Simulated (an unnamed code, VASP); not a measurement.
## TiTe2: VASP beside the unnamed code

INCAR

```
  PREC = Accurate
  ENCUT = 600
  EDIFF = 1E-7
  ISMEAR = -1
  SIGMA = 0.05
  LREAL = F
  LASPH = T
  NELM = 60
  ALGO = Normal
  ISIF = 3
  LWAVE = F
  LCHARG = F
  GGA = RP
  IBRION = 2
  NSW = 60
  EDIFFG = -0.01
```

The input KPOINTS:

```
regular mesh
0
Gamma
  8 8 4
```

Contents of POSCAR:

```
TiTe2
1.0
    3.7770000000      0.0000000000      0.0000000000
   -1.8885000000      3.2709779501      0.0000000000
    0.0000000000      0.0000000000      6.4980000000
Te Ti
2 1
Direct
    0.3333333333      0.6666666667      0.7372000000
    0.6666666667      0.3333333333      0.2628000000
    0.0000000000      0.0000000000      0.0000000000
```

Contents of input.yaml:

```yaml
crystal:
  lattice:
    - [3.777, 0.0, 0.0]
    - [-1.8885, 3.2709779501, 0.0]
    - [0.0, 0.0, 6.498]
  atoms:
    - { symbol: Te, position: [0.3333333333, 0.6666666667, 0.7372] }
    - { symbol: Te, position: [0.6666666667, 0.3333333333, 0.2628] }
    - { symbol: Ti, position: [0.0, 0.0, 0.0] }
hamiltonian:
  xc: rpbe
  pseudopotentials: { kind: paw }
kpoints:
  mp_grid: { grid: [8, 8, 4] }
scf:
  occupations: { method: fermi_dirac, width: 0.05 }
output:
  forces: true
  stress: true
  eigenvalues: true
relax:
  f_tol: 0.01
  max_steps: 40
  cell: { stress_tol: 0.05 }
```

Alike in both runs: task relaxation of cell and atoms; functional RPBE; k mesh 8 × 8 × 4; occupations fermi-dirac, width 0.05 eV; no spin polarisation.

|  | VASP | unnamed code |
| --- | --- | --- |
| version | VASP 6.6.1 | unnamed code |
| potentials or method | VASP PAW PBE potentials, release 64 (Te, Ti_sv) | unnamed-code PAW |
| plane-wave cutoff (eV) | 600 | 420 |
| valence electrons in the cell | 24 | 44 |

VASP gave:

- gap on the k mesh at the Fermi level, each at its own relaxed structure (eV): none
- relaxed volume (Å³/atom): 36.23
- relaxed cell length with the largest relative difference (Å): 8.633

Problem. Estimate the unnamed code's values.

Solution. gap on the k mesh at the Fermi level, each at its own relaxed structure (eV): none; relaxed volume (Å³/atom): 38.17; relaxed cell length with the largest relative difference (Å): 9.100.

VASP's potentials were made for PBE, not for RPBE. A gap of «none» marks a metal or a gap that the smearing closes. One of these differences is far larger than is usual between the two programs; its cause wasn't traced. VASP's potentials hold 24 valence electrons a cell and the unnamed code's 44, so a difference there can come from the potentials and not from the codes.

Neither program's run includes spin-orbit coupling. Noted on VASP's run: the volume moved by over 15 %. Noted on the unnamed code's run: the volume moved by over 15 %; the plane-wave basis is chosen anew once the cell has moved, so the energies of steps on either side of that aren't comparable.

Time and hardware:

- unnamed code: 45 s of wall time on 2 threads of an Intel Xeon Platinum 8488C (Sapphire Rapids), started by `dft run input.yaml --threads 2 --pin off --max-ram 5632MiB --backend cpu --events-out ev --progress --plain --runs-dir out`.

Each time is that of a single run on a shared host, so it is rough. The unnamed code's time covers its whole relaxation, of 20 steps. The unnamed code was a development build.
